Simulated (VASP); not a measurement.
# Al in VASP: single point with PBE

Aim: the single point of Al with PBE.

Everything below comes from runs of VASP 6.6.1. Logs are shortened: lines on timing, memory, paths and dates and some standing lists are left out, and cuts for length are marked.

### Step 1. The cell of the first run

The cell holds a slab with vacuum, 4 atoms: a = 2.876 Å, b = 2.876 Å, c = 25.912 Å, α = 90.00°, β = 90.00°, γ = 90.00°.

### Step 2. Single point, PBE

The input, INCAR:

```
ALGO = Normal
DIPOL = 0.5 0.5 0.694
EDIFF = 1E-6
ENCUT = 400
GGA = PE
GGA_COMPAT = F
IDIPOL = 3
ISIF = 2
ISMEAR = 1
LASPH = T
LCHARG = F
LDIPOL = T
LREAL = F
LWAVE = F
NBANDS = 14
NELM = 120
NELMDL = -8
PREC = Accurate
SIGMA = 0.1
```

The input, KPOINTS:

```
k-points
0
Gamma
  12 12 1
```

The input, POSCAR:

```
Al
1.0
    2.8758975626      0.0000000000      0.0000000000
    0.0000000000      2.8758975626      0.0000000000
    0.0000000000      0.0000000000     25.9119087061
Al
4
Direct
    0.0000000000      0.0000000000      0.5770240781
    0.5000000000      0.5000000000      0.6554342833
    0.0000000000      0.0000000000      0.7320191714
    0.5000000000      0.5000000000      0.8102560161
```

Potentials or basis: VASP PAW PBE potentials, release 64 (Al).

Started as:

```bash
> cat potpaw_PBE.64/Al/POTCAR > POTCAR
> mpirun -np 1 vasp_std > vasp.out
```

OUTCAR:

```text
EDIFF = 1E-6
   ENCUT = 400
   GGA = PE
   ISIF = 2
   ISMEAR = 1
   LASPH = T
   LREAL = F
   NELM = 120
   NELMDL = -8
   PREC = Accurate

 ion  position               nearest neighbor table
   1  0.000  0.000  0.577-   2 2.87   2 2.87   2 2.87   2 2.87
   2  0.500  0.500  0.655-   3 2.84   3 2.84   3 2.84   3 2.84   1 2.87   1 2.87   1 2.87   1 2.87

   3  0.000  0.000  0.732-   2 2.84   2 2.84   2 2.84   2 2.84   4 2.87   4 2.87   4 2.87   4 2.87

   4  0.500  0.500  0.810-   3 2.87   3 2.87   3 2.87   3 2.87

  LATTYP: Found a simple tetragonal cell.
 ALAT       =     2.8758975626
 C/A-ratio  =     9.0100249199

  Lattice vectors:

 A1 = (   2.8758975626,   0.0000000000,   0.0000000000)
 A2 = (   0.0000000000,   2.8758975626,   0.0000000000)
 A3 = (   0.0000000000,   0.0000000000,  25.9119087061)

Analysis of symmetry for initial positions (statically):
=====================================================================
 Subroutine PRICEL returns:
 Original cell was already a primitive cell.

 Routine SETGRP: Setting up the symmetry group for a
 simple tetragonal supercell.

 Subroutine GETGRP returns: Found  8 space group operations
 (whereof  8 operations were pure point group operations)
 out of a pool of 16 trial point group operations.

The static configuration has the point symmetry C_4v.

Analysis of symmetry for dynamics (positions and initial velocities):
=====================================================================
 Subroutine PRICEL returns:
 Original cell was already a primitive cell.

 Routine SETGRP: Setting up the symmetry group for a
 simple tetragonal supercell.

 Subroutine GETGRP returns: Found  8 space group operations
 (whereof  8 operations were pure point group operations)
 out of a pool of 16 trial point group operations.

The dynamic configuration has the point symmetry C_4v.

 Subroutine INISYM returns: Found  8 space group operations
 (whereof  8 operations are pure point group operations),
 and found     1 'primitive' translations

----------------------------------------------------------------------------------------

                                     Primitive cell

  volume of cell :     214.3119

  direct lattice vectors                    reciprocal lattice vectors
     2.875897563  0.000000000  0.000000000     0.347717531  0.000000000  0.000000000
     0.000000000  2.875897563  0.000000000     0.000000000  0.347717531  0.000000000
     0.000000000  0.000000000 25.911908706     0.000000000  0.000000000  0.038592294

  length of vectors
     2.875897563  2.875897563 25.911908706     0.347717531  0.347717531  0.038592294

  position of ions in fractional coordinates (direct lattice)
     0.000000000  0.000000000  0.577024078
     0.500000000  0.500000000  0.655434283
     0.000000000  0.000000000  0.732019171
     0.500000000  0.500000000  0.810256016

  ion indices of the primitive-cell ions
   primitive index   ion index
                 1           1
                 2           2
                 3           3
                 4           4

----------------------------------------------------------------------------------------

 KPOINTS: k-points

Automatic generation of k-mesh.
 Grid dimensions read from file:
 generate k-points for:   12   12    1

 Generating k-lattice:

  Cartesian coordinates                     Fractional coordinates (reciprocal lattice)
     0.028976461  0.000000000  0.000000000     0.083333333  0.000000000  0.000000000
     0.000000000  0.028976461  0.000000000     0.000000000  0.083333333  0.000000000
     0.000000000  0.000000000  0.038592294     0.000000000  0.000000000  1.000000000

  Length of vectors
     0.028976461  0.028976461  0.038592294

  Shift w.r.t. Gamma in fractional coordinates (k-lattice)
     0.000000000  0.000000000  0.000000000

 Subroutine IBZKPT returns following result:
 ===========================================

 Found     28 irreducible k-points:

 Following reciprocal coordinates:
            Coordinates               Weight
  0.000000  0.000000  0.000000      1.000000
  0.083333  0.000000  0.000000      4.000000
  0.166667  0.000000  0.000000      4.000000
  0.250000  0.000000  0.000000      4.000000
  0.333333  0.000000  0.000000      4.000000
  0.416667  0.000000  0.000000      4.000000
[... 16 lines left out ...]
  0.333333  0.333333  0.000000      4.000000
  0.416667  0.333333  0.000000      8.000000
 [... further k-points ...]
   k-points           NKPTS =     28   k-points in BZ     NKDIM =     28   number of bands    NBANDS=     14
   number of dos      NEDOS =    301   number of ions     NIONS =      4
   total plane-waves  NPLWV =  72000
   dimension x,y,z NGX =    20 NGY =   20 NGZ =  180
   dimension x,y,z NGXF=    40 NGYF=   40 NGZF=  360
   ions per type =               4
   NGX,Y,Z   is equivalent  to a cutoff of  11.56, 11.56, 11.55 a.u.
   NGXF,Y,Z  is equivalent  to a cutoff of  23.12, 23.12, 23.10 a.u.
 SYSTEM =  unknown system
   PREC   = accura    normal or accurate (medium, high low for compatibility)
   ISTART =      0    job   : 0-new  1-cont  2-samecut
   ICHARG =      2    charge: 1-file 2-atom 10-const
   ISPIN  =      1    spin polarized calculation?
   LNONCOLLINEAR =      F non collinear calculations
   LSORBIT =      F    spin-orbit coupling
   LASPH  =      T    aspherical Exc in radial PAW
   ENCUT  =  400.0 eV  29.40 Ry    5.42 a.u.   4.69  4.69 42.26*2*pi/ulx,y,z
   NELM   =    120;   NELMIN=  2; NELMDL= -8     # of ELM steps
   EDIFF  = 0.1E-05   stopping-criterion for ELM
   LREAL  =      F    real-space projection
   EDIFFG = 0.1E-04   stopping-criterion for IOM
   NSW    =      0    number of steps for IOM
   IBRION =     -1    ionic relax: 0-MD 1-quasi-New 2-CG
   NFREE  =      0    steps in history (QN), initial steepest desc. (CG)
   ISIF   =      2    stress and relaxation
   ISYM   =      2    0-nonsym 1-usesym 2-fastsym
   POTIM  = 0.5000    time-step for ionic-motion
   TEBEG  =    0.0;   TEEND  =   0.0 temperature during run
   PSTRESS=    0.0 pullay stress
   NELECT =      12.0000    total number of electrons
   NUPDOWN=      -1.0000    fix difference up-down
   EMIN   =  10.00;   EMAX   =-10.00  energy-range for DOS
   EFERMI =   0.00;   METHOD = LEGACY
   ISMEAR =     1;   SIGMA  =   0.10  broadening in eV -4-tet -1-fermi 0-gaus
   EFERMI_NEDOS =   21; number of points for ismear=-14 and -15
   IALGO  =     38    algorithm
   IMIX   =      4    mixing-type and parameters
     AMIX     =   0.40;   BMIX     =  1.00
     AMIX_MAG =   1.60;   BMIX_MAG =  1.00
  volume/ion in A,a.u.               =      53.58       361.56
  Fermi-wavevector in a.u.,A,eV,Ry     =   0.626306  1.183547  5.337009  0.392259
  Thomas-Fermi vector in A             =   1.687513
   LORBIT       =      0    0 simple, 1 ext, 2 COOP (PROOUT), +10 PAW based schemes
   GGA     = PE    functional components
   LHFCALC =     F    Hartree Fock is set to
   AEXX    =    0.0000 exact exchange contribution
   IVDW    =     0    specifies the selected vdW correction
   LEPSILON=     F    determine dielectric tensor
   LRPA    =     F    only Hartree local field effects (RPA)
 non-spin polarized calculation
 Methfessel and Paxton  Order N= 1 SIGMA  =   0.10
  energy-cutoff  :      400.00
  volume of cell :      214.31
 maximum number of plane-waves:      3977
 NGX is ok and might be reduce to    20

 dipolmoment           0.000000      0.000000     -0.003729 electrons x Angstroem

 number of electron      12.0000000 magnetization

 dipolmoment           0.000000      0.000000      0.000067 electrons x Angstroem

 Free energy of the ion-electron system (eV)
  ---------------------------------------------------
  ext. energy  EPLUGINS =         0.00000000
  ---------------------------------------------------
  free energy    TOTEN  =       -13.99732830 eV

  energy without entropy =      -13.99422760  energy(sigma->0) =      -13.99629473

 E-fermi :  -0.4077     XC(G=0):  -3.9290

 val. band max:       -0.4939860615   @ k =   0.3333   0.0000   0.0000
 cond. band min:      -0.3923185416   @ k =   0.4167   0.2500   0.0000
 fundamental gap:      0.1016675199
 Fermi energy:        -0.4077010049

 k-point     1 :       0.0000    0.0000    0.0000
  band No.  band energies     occupation
      1     -11.0318      2.00000
      2      -9.6199      2.00000
      3      -7.5029      2.00000
      4      -4.6545      2.00000
      5      -2.3383      2.00000
      6       1.1147     -0.00000
      7       3.0196      0.00000
      8       3.8203      0.00000
      9       4.0116      0.00000
     10       5.1828      0.00000
     11       5.1867      0.00000
     12       5.1920      0.00000
     13       5.4079      0.00000
     14       5.4079      0.00000

 k-point     2 :       0.0833    0.0000    0.0000
  band No.  band energies     occupation
      1     -10.9079      2.00000
      2      -9.4969      2.00000
      3      -7.3813      2.00000
      4      -4.5338      2.00000
      5      -2.2233      2.00000
      6       1.2251     -0.00000
      7       3.1282      0.00000
      8       3.1408      0.00000
      9       3.9482      0.00000
     10       4.1320      0.00000
     11       4.4292      0.00000
     12       5.3105      0.00000
     13       5.3137      0.00000
     14       5.5145      0.00000
[... 343 lines left out ...]
      1      -7.1213      2.00000
      2      -5.7398      2.00000
      3      -3.6678      2.00000
      4      -2.0372      2.00000
      5      -0.9396      2.00000
      6      -0.7233      2.00008
      7      -0.5869      2.02947
      8       0.6559     -0.00000
      9       1.2426     -0.00000
     10       1.4054     -0.00000
     11       2.8178      0.00000
     12       3.9593      0.00000
     13       4.2761      0.00000
     14       4.8666      0.00000

 k-point    24 :       0.4167    0.3333    0.0000
  band No.  band energies     occupation
      1      -6.0448      2.00000
      2      -4.6736      2.00000
      3      -3.2712      2.00000
      4      -2.6159      2.00000
      5      -1.9301      2.00000
      6      -0.1970     -0.01113
      7      -0.0276     -0.00000
      8       0.3470     -0.00000
      9       1.1951     -0.00000
     10       2.2062      0.00000
     11       2.5959      0.00000
     12       3.0430      0.00000
     13       3.2663      0.00000
     14       3.8673      0.00000

 [... further k-points ...]

------------------------ aborting loop because EDIFF is reached ----------------------------------------

 vacuum level on the upper side and lower side of the slab       (xc-potential included)        -0.106        -0.110

  FORCE on cell =-STRESS in cart. coord.  units (eV):
  Direction    XX          YY          ZZ          XY          YZ          ZX
  --------------------------------------------------------------------------------------
  -------------------------------------------------------------------------------------
  Total       -1.7447270     -1.7447270     -0.0208615      0.0000000      0.0000000      0.0000000
  in kB      -13.0434309    -13.0434309     -0.1559590      0.0000000      0.0000000      0.0000000
  external PRESSURE =      -8.7476070 kB  Pullay stress =       0.0000000 kB

 VOLUME and BASIS-vectors are now :
 -----------------------------------------------------------------------------
  energy-cutoff  :      400.00
  volume of cell :      214.31
      direct lattice vectors                 reciprocal lattice vectors
     2.875897563  0.000000000  0.000000000     0.347717531  0.000000000  0.000000000
     0.000000000  2.875897563  0.000000000     0.000000000  0.347717531  0.000000000
     0.000000000  0.000000000 25.911908706     0.000000000  0.000000000  0.038592294

 POSITION                                       TOTAL-FORCE (eV/Angst)
 -----------------------------------------------------------------------------------
      0.00000      0.00000     14.95180         0.000000     -0.000000      0.008905
      1.43795      1.43795     16.98355         0.000000     -0.000000     -0.011776
      0.00000      0.00000     18.96801         0.000000      0.000000      0.002340
      1.43795      1.43795     20.99528         0.000000     -0.000000      0.000530
 -----------------------------------------------------------------------------------
    total drift:                               -0.000000      0.000000      0.000004

  FREE ENERGIE OF THE ION-ELECTRON SYSTEM (eV)
  ---------------------------------------------------
  free  energy   TOTEN  =       -13.9973282993 eV

  energy  without entropy=      -13.9942275999  energy(sigma->0) =      -13.99629473

 vacuum level on the upper side and lower side of the slab         3.780         3.775
```

Run time: 84 s. Hardware: 1 thread of Intel Xeon 8481C, shared host; peak memory 0.25 GiB.

Results:

| Item | Value |
| --- | --- |
| Free energy | -13.9973 eV |
| Largest force | 0.012 eV/Å |
| Band gap on the k mesh | zero (bands 6 and 7 overlap by 2.73 eV) |

Forces on the atoms (eV/Å):
```
Al   0.000  0.000  0.009
Al   0.000  0.000 -0.012
Al   0.000  0.000  0.002
Al   0.000  0.000  0.001
```

Levels at points of the mesh, in eV from the Fermi level:
```tsv
k point	band 2	band 3	band 4	band 5	band 6	band 7	band 8	band 9	band 10	band 11
(0.00, 0.00, 0.00)	-9.21	-7.10	-4.25	-1.93	1.52	3.43	4.23	4.42	5.59	5.59
(0.50, 0.00, 0.00)	-6.23	-4.85	-4.85	-2.80	-2.80	0.02	0.02	2.34	2.34	5.90
(0.50, 0.50, 0.00)	-2.54	-1.24	-1.24	-1.23	-1.23	0.22	0.22	0.74	0.74	2.18
```

The gap in the log of VASP goes by the Fermi energy; the results here count the filled bands.